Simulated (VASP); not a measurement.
# Na2I (I4/mmm) in VASP: further runs

The runs below take Na2I through relaxation of cell and atoms, single point, with PBE.

Program: VASP 6.6.1. These are calculated values, not measurements. Logs are shortened: lines on timing, memory, paths and dates and some standing lists are left out, and cuts for length are marked.

## Step 1: The cell of the first run

Symmetry: I4/mmm, No. 139, tetragonal system. The conventional cell has a = 4.041 Å, b = 4.041 Å, c = 9.914 Å, α = 90.00°, β = 90.00°, γ = 90.00°. Within 4.3 Å of Na (site symmetry 4mm) lie 9 Na at 3.27 to 4.04 Å and 5 I at 3.29 to 3.32 Å. Within 4.3 Å of I (site symmetry 4/mmm) lie 10 Na at 3.29 to 3.32 Å and 4 I at 4.04 Å.

## Step 2: Relaxation of cell and atoms, PBE

INCAR reads:

```
SYSTEM = Na2I
ALGO = Normal
EDIFF = 1E-7
EDIFFG = -0.04
ENCUT = 500
GGA = PE
GGA_COMPAT = .False.
IBRION = 2
ISIF = 3
ISMEAR = 0
LASPH = .True.
LCHARG = .False.
LREAL = .False.
LWAVE = .False.
NELM = 120
NELMIN = 4
NSW = 90
PREC = Accurate
SIGMA = 0.1
```

KPOINTS reads:

```
k-points
0
Gamma
  6 6 6
  0 0 0
```

POSCAR reads:

```
Na2I
1.0
   -2.0206088793      2.0206088793      4.9568061570
    2.0206088793     -2.0206088793      4.9568061570
    2.0206088793      2.0206088793     -4.9568061570
Na I
2 1
Direct
    0.6650000000      0.6650000000      0.0000000000
    0.3350000000      0.3350000000      0.0000000000
    0.0000000000      0.0000000000      0.0000000000
```

Potentials or basis: VASP PAW PBE potentials, release 64 (Na_pv, I).

The run is started by

```bash
$ cat potpaw_PBE.64/Na_pv/POTCAR potpaw_PBE.64/I/POTCAR > POTCAR
$ mpirun -np 1 vasp_std > vasp.out
```

OUTCAR:

```text
SYSTEM = Na2I
   EDIFF = 1E-7
   EDIFFG = -0.04
   ENCUT = 500
   GGA = PE
   IBRION = 2
   ISIF = 3
   ISMEAR = 0
   LASPH = .True.
   LREAL = .False.
   NELM = 120
   NELMIN = 4
   NSW = 90
   PREC = Accurate

 ion  position               nearest neighbor table
   1  0.665  0.665  0.000-
   2  0.335  0.335  0.000-
   3  0.000  0.000  0.000-

  LATTYP: Found a body centered tetragonal cell.
 ALAT       =     4.0412177586
 C/A-ratio  =     2.4531250000

  Lattice vectors:

 A1 = (  -2.0206088793,   2.0206088793,   4.9568061570)
 A2 = (   2.0206088793,  -2.0206088793,   4.9568061570)
 A3 = (   2.0206088793,   2.0206088793,  -4.9568061570)

Analysis of symmetry for initial positions (statically):
=====================================================================
 Subroutine PRICEL returns:
 Original cell was already a primitive cell.

 Routine SETGRP: Setting up the symmetry group for a
 body centered tetragonal supercell.

 Subroutine GETGRP returns: Found 16 space group operations
 (whereof 16 operations were pure point group operations)
 out of a pool of 16 trial point group operations.

The static configuration has the point symmetry D_4h.

Analysis of symmetry for dynamics (positions and initial velocities):
=====================================================================
 Subroutine PRICEL returns:
 Original cell was already a primitive cell.

 Routine SETGRP: Setting up the symmetry group for a
 body centered tetragonal supercell.

 Subroutine GETGRP returns: Found 16 space group operations
 (whereof 16 operations were pure point group operations)
 out of a pool of 16 trial point group operations.

The dynamic configuration has the point symmetry D_4h.

 Subroutine INISYM returns: Found 16 space group operations
 (whereof 16 operations are pure point group operations),
 and found     1 'primitive' translations

----------------------------------------------------------------------------------------

                                     Primitive cell

  volume of cell :      80.9518

  direct lattice vectors                    reciprocal lattice vectors
    -2.020608879  2.020608879  4.956806157     0.000000000  0.247450165  0.100871405
     2.020608879 -2.020608879  4.956806157     0.247450165  0.000000000  0.100871405
     2.020608879  2.020608879 -4.956806157     0.247450165  0.247450165  0.000000000

  length of vectors
[... 121 lines left out ...]
 NGX is ok and might be reduce to    42

--------------------------------------- Ionic step        1  -------------------------------------------

 number of electron      20.9999997 magnetization

 Free energy of the ion-electron system (eV)
  ---------------------------------------------------
  ext. energy  EPLUGINS =         0.00000000
  ---------------------------------------------------
  free energy    TOTEN  =        -5.58961402 eV

  energy without entropy =       -5.58443033  energy(sigma->0) =       -5.58702218

------------------------ aborting loop because EDIFF is reached ----------------------------------------

  FORCE on cell =-STRESS in cart. coord.  units (eV):
  Direction    XX          YY          ZZ          XY          YZ          ZX
  --------------------------------------------------------------------------------------
  -------------------------------------------------------------------------------------
  Total        2.0105450      2.0105450      3.6746215      0.0000000      0.0000000      0.0000000
  in kB       39.7921991     39.7921991     72.7271810      0.0000000      0.0000000      0.0000000
  external PRESSURE =      50.7705264 kB  Pullay stress =       0.0000000 kB
[... 92 lines left out ...]
  FREE ENERGIE OF THE ION-ELECTRON SYSTEM (eV)
  ---------------------------------------------------
  free  energy   TOTEN  =        -5.9211491925 eV

  energy  without entropy=       -5.9130030453  energy(sigma->0) =       -5.91707612

[... ionic steps 4 to 19 ...]

--------------------------------------- Ionic step       20  -------------------------------------------

 number of electron      20.9999990 magnetization

------------------------ aborting loop because EDIFF is reached ----------------------------------------
[... 69 lines left out ...]
--------------------------------------- Ionic step       22  -------------------------------------------

 number of electron      20.9999981 magnetization

 Free energy of the ion-electron system (eV)
  ---------------------------------------------------
  ext. energy  EPLUGINS =         0.00000000
  ---------------------------------------------------
  free energy    TOTEN  =        -6.14740590 eV

  energy without entropy =       -6.14439919  energy(sigma->0) =       -6.14590254

 E-fermi :   2.3746     XC(G=0):  -7.1493

 val. band max:        2.3665051551   @ k =  -0.3333   0.3333   0.3333
 cond. band min:       2.5016088934   @ k =  -0.3333   0.5000   0.1667
 fundamental gap:      0.1351037382
 Fermi energy:         2.3746355753

 k-point     1 :       0.0000    0.0000    0.0000
  band No.  band energies     occupation
      1     -23.0250      2.00000
      2     -23.0175      2.00000
      3     -23.0175      2.00000
      4     -23.0163      2.00000
      5     -23.0163      2.00000
      6     -23.0113      2.00000
      7     -11.4737      2.00000
      8      -2.0182      2.00000
      9      -0.2466      2.00000
     10      -0.2466      2.00000
     11       0.5512      2.00000
     12       4.5548      0.00000
     13       6.3324      0.00000
     14       6.4146      0.00000
[... 377 lines left out ...]
      1     -23.0228      2.00000
      2     -23.0201      2.00000
      3     -23.0180      2.00000
      4     -23.0175      2.00000
      5     -23.0158      2.00000
      6     -23.0132      2.00000
      7     -11.3963      2.00000
      8      -2.0271      2.00000
      9      -1.1244      2.00000
     10      -0.1693      2.00000
     11       1.3877      2.00000
     12       4.6113      0.00000
     13       5.9441      0.00000
     14       6.4631      0.00000

 [... further k-points ...]

------------------------ aborting loop because EDIFF is reached ----------------------------------------

  FORCE on cell =-STRESS in cart. coord.  units (eV):
  Direction    XX          YY          ZZ          XY          YZ          ZX
  --------------------------------------------------------------------------------------
  -------------------------------------------------------------------------------------
  Total        0.0394477      0.0394477      0.1018187      0.0000000     -0.0000000      0.0000000
  in kB        0.5738440      0.5738440      1.4811532      0.0000000     -0.0000000      0.0000000
  external PRESSURE =       0.8762804 kB  Pullay stress =       0.0000000 kB
[... 18 lines left out ...]
  FREE ENERGIE OF THE ION-ELECTRON SYSTEM (eV)
  ---------------------------------------------------
  free  energy   TOTEN  =        -6.1474058951 eV

  energy  without entropy=       -6.1443991919  energy(sigma->0) =       -6.14590254

 reached required accuracy - stopping structural energy minimisation
```

OSZICAR:

```text
N       E                     dE             d eps       ncg     rms          rms(c)
DAV:   1     0.148797815846E+03    0.14880E+03   -0.10105E+04   846   0.139E+03
DAV:   2     0.521483303189E+01   -0.14358E+03   -0.14170E+03   900   0.361E+02
DAV:   3    -0.542907346056E+01   -0.10644E+02   -0.10468E+02  1074   0.974E+01
DAV:   4    -0.562729432455E+01   -0.19822E+00   -0.19816E+00   958   0.141E+01
[... 241 lines left out ...]
DAV:   5    -0.614741053483E+01    0.38276E-04   -0.89740E-05  1026   0.945E-02    0.127E-02
DAV:   6    -0.614740767591E+01    0.28589E-05   -0.38601E-06   984   0.147E-02    0.662E-03
DAV:   7    -0.614740606126E+01    0.16147E-05   -0.48545E-06   936   0.107E-02    0.139E-03
DAV:   8    -0.614740593917E+01    0.12209E-06   -0.41117E-07   888   0.375E-03    0.103E-03
DAV:   9    -0.614740589511E+01    0.44066E-07   -0.38490E-08   522   0.184E-03
  22 F= -.61474059E+01 E0= -.61459025E+01  d E =-.591755E-02
```

It took 12 min on 1 thread of Intel Xeon 8481C, shared host; peak memory 0.29 GiB.

Results:

```
Free energy                           : -6.1474 eV
Relaxed volume                        : 36.71 Å³/atom
Relaxed cell                          : a = 7.409 Å, b = 7.409 Å, c = 7.409 Å, α = 148.59°, β = 148.59°, γ = 45.02°
Space group after relaxing (to 0.1 Å) : I4/mmm (No. 139)
Energy gained by relaxing             : 185.9 meV/atom
Ionic steps                           : 22
Pressure after relaxing               : 0.1 GPa
Largest force after relaxing          : 0.008 eV/Å
Band gap on the k mesh                : zero (an odd number of electrons rules out a gap without spin polarisation)
```

Forces on the atoms (eV/Å):
```
Na   0.000  0.000 -0.008
Na   0.000  0.000  0.008
I    0.000  0.000  0.000
```

Step by step:
```
step  energy change (eV)  largest force (eV/Å)  pressure (GPa)  volume (Å³)
   1              0.0000                0.0528            5.08        80.95
   2             -0.2454                0.0832            2.02        91.37
   3             -0.3315                0.1227            0.40       101.32
   4             -0.3404                0.1398           -0.14       105.78
   5             -0.3405                0.1420           -0.19       106.36
   6             -0.3541                0.1599           -0.15       106.01
   7             -0.3942                0.2165            0.05       104.85
   8             -0.4589                0.2908            0.62       101.91
   9             -0.2829                0.2358            3.00        93.89
  10             -0.4726                0.2803            0.88       100.85
  11             -0.4721                0.2847            1.14        99.78
  12             -0.4814                0.2808            1.05       100.64
  13             -0.4960                0.2636            0.78       103.04
  14             -0.5094                0.2488            0.59       104.38
  15             -0.5346                0.2047            0.06       108.45
  16             -0.5284                0.1283           -0.70       116.80
  17             -0.5403                0.1709           -0.29       111.90
  18             -0.5449                0.1439           -0.21       111.31
  19             -0.5518                0.0550            0.05       109.54
  20             -0.5519                0.0409            0.10       109.27
  21             -0.5548                0.0303            0.09       109.58
  22             -0.5578                0.0082            0.09       110.14
```

Final structure:
```yaml
crystal:
  lattice:
    - [-2.00564, 2.00564, 6.84497]
    - [2.00564, -2.00564, 6.84497]
    - [2.00564, 2.00564, -6.84497]
  atoms:
    - { symbol: Na, position: [0.64044, 0.64044, 0.00000] }
    - { symbol: Na, position: [0.35956, 0.35956, 0.00000] }
    - { symbol: I, position: [0.00000, 0.00000, 0.00000] }
```

Caveat: the volume moved by over 15 % at a fixed basis, so the end points are rough; spin-orbit coupling is left out, which moves the levels of the heavy elements.

## Step 3: Single point, PBE

This run uses another cell than the first one, of 37.17 Å³/atom.

INCAR reads:

```
SYSTEM = Na2I
PREC     = Accurate       ! precision mode
ENCUT    = 500            ! plane-wave cutoff, eV
EDIFF    = 1E-6           ! SCF threshold, eV
ISMEAR   = 0              ! smearing method
SIGMA    = 0.1            ! smearing width, eV
LREAL    = .FALSE.        ! projectors in reciprocal space
LASPH    = .TRUE.         ! aspherical terms in the spheres
NELM     = 120            ! most SCF steps
ALGO     = Normal         ! electronic algorithm
ISIF     = 2              ! what is computed and relaxed
LWAVE    = .FALSE.        ! write WAVECAR
LCHARG   = .FALSE.        ! write CHGCAR
GGA      = PE             ! functional
NBANDS   = 18             ! bands
GGA_COMPAT= .FALSE.
```

KPOINTS reads:

```
regular mesh
0
G
  6 6 6
  0 0 0
```

POSCAR reads:

```
Na2I
1.0
   -2.0072495001      2.0072495001      6.9190518902
    2.0072495001     -2.0072495001      6.9190518902
    2.0072495001      2.0072495001     -6.9190518902
Na I
2 1
Direct
    0.6395563441      0.6395563441      0.0000000000
    0.3604436559      0.3604436559      0.0000000000
    0.0000000000      0.0000000000      0.0000000000
```

Potentials or basis: VASP PAW PBE potentials, release 64 (Na_pv, I).

The run is started by

```bash
$ cat potpaw_PBE.64/Na_pv/POTCAR potpaw_PBE.64/I/POTCAR > POTCAR
$ mpirun -np 1 vasp_std > vasp.out
```

Wall time 73 s (1 thread of Intel Xeon 8481C, shared host); peak memory 0.42 GiB.

It converged, with:

| Property | Result |
| --- | --- |
| Free energy | -6.1685 eV |
| Pressure | 0.1 GPa |
| Largest force | 0.005 eV/Å |
| Band gap on the k mesh | zero (an odd number of electrons rules out a gap without spin polarisation) |

Forces in eV/Å, atoms in the order of the input:
```
Na   0.000  0.000 -0.005
Na   0.000  0.000  0.005
I    0.000  0.000  0.000
```

Stress tensor (GPa, compression positive):
```
0.06 0.00 0.00
0.00 0.06 0.00
0.00 0.00 0.16
```

Levels at points of the mesh, in eV from the Fermi level:
```tsv
k point	band 7	band 8	band 9	band 10	band 11	band 12	band 13	band 14	band 15	band 16
(0.00, 0.00, 0.00)	-13.83	-4.38	-2.61	-2.61	-1.80	2.17	3.84	4.05	6.07	6.07
(0.50, 0.00, 0.00)	-13.51	-5.14	-3.83	-2.27	0.20	1.17	2.43	4.44	4.99	6.22
(0.50, 0.50, 0.00)	-13.21	-4.54	-4.53	-3.34	1.17	1.83	2.80	3.22	3.24	3.41
(0.50, 0.50, 0.50)	-13.83	-4.65	-2.61	-2.61	-0.50	0.84	3.26	3.88	6.90	7.06
```

Caveat: spin-orbit coupling is left out, which moves the levels of the heavy elements.

The gap in the log of VASP goes by the Fermi energy; the results here count the filled bands.